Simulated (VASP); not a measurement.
Here is a VASP 6.6.1 calculation.

The input INCAR:

```
PREC     = Accurate       # precision mode
ENCUT    = 520            # plane-wave cutoff, eV
EDIFF    = 1E-6           # SCF threshold, eV
ISMEAR   = 0              # smearing method
SIGMA    = 0.1            # smearing width, eV
LREAL    = False          # projectors in reciprocal space
LASPH    = True           # aspherical terms in the spheres
NELM     = 80             # most SCF steps
ALGO     = Fast           # electronic algorithm
ISIF     = 2              # what is computed and relaxed
LWAVE    = False          # write WAVECAR
LCHARG   = False          # write CHGCAR
LDIPOL   = True         
IDIPOL   = 3            
DIPOL    = 0.5 0.5 0.500
GGA      = CA             # functional
NBANDS   = 48             # bands
```

Contents of KPOINTS:

```
regular mesh
0
Gamma
  12 9 1
```

File POSCAR:

```
AlCo
1.0
    2.7937192601      0.0000000000      0.0000000000
    0.0000000000      3.9509156671      0.0000000000
    0.0000000000      0.0000000000     24.8772891678
Al Co
6 6
Direct
    0.0000000000      0.5000000000      0.3014797935
    0.0000000000      0.0000000000      0.3808878761
    0.0000000000      0.5000000000      0.4602959587
    0.0000000000      0.0000000000      0.5397040413
    0.0000000000      0.5000000000      0.6191121239
    0.0000000000      0.0000000000      0.6985202065
    0.5000000000      0.0000000000      0.3014797935
    0.5000000000      0.5000000000      0.3808878761
    0.5000000000      0.0000000000      0.4602959587
    0.5000000000      0.5000000000      0.5397040413
    0.5000000000      0.0000000000      0.6191121239
    0.5000000000      0.5000000000      0.6985202065
```

Potentials or basis: VASP PAW LDA potentials, release 64 (Al, Co).

Command:

```bash
$ cat potpaw_LDA.64/Al/POTCAR potpaw_LDA.64/Co/POTCAR > POTCAR
$ mpirun -np 1 vasp_std > vasp.out
```

Problem. What does it give for the largest force?

Solution. 0.813 eV/Å.

Problem. What does it give for the band gap on the k mesh?

Solution. Zero (bands 36 and 37 overlap by 1.11 eV).

Forces on the atoms (eV/Å):
```
Al   0.000  0.000 -0.750
Al   0.000  0.000 -0.433
Al   0.000  0.000 -0.069
Al   0.000  0.000  0.069
Al   0.000  0.000  0.433
Al   0.000  0.000  0.750
Co   0.000  0.000  0.813
Co   0.000  0.000  0.385
Co   0.000  0.000  0.010
Co   0.000  0.000 -0.010
Co   0.000  0.000 -0.385
Co   0.000  0.000 -0.813
```

Caveat: the run has no spin polarisation. Spin polarisation is off, so any magnetic state and its effect on volume and gap are missing.

The LDA single point behind this (12 atoms in its input) took 15 min (wall time) on one MPI rank of AMD EPYC 7R43 (Zen 3). The host was shared with other jobs, which can slow a run.
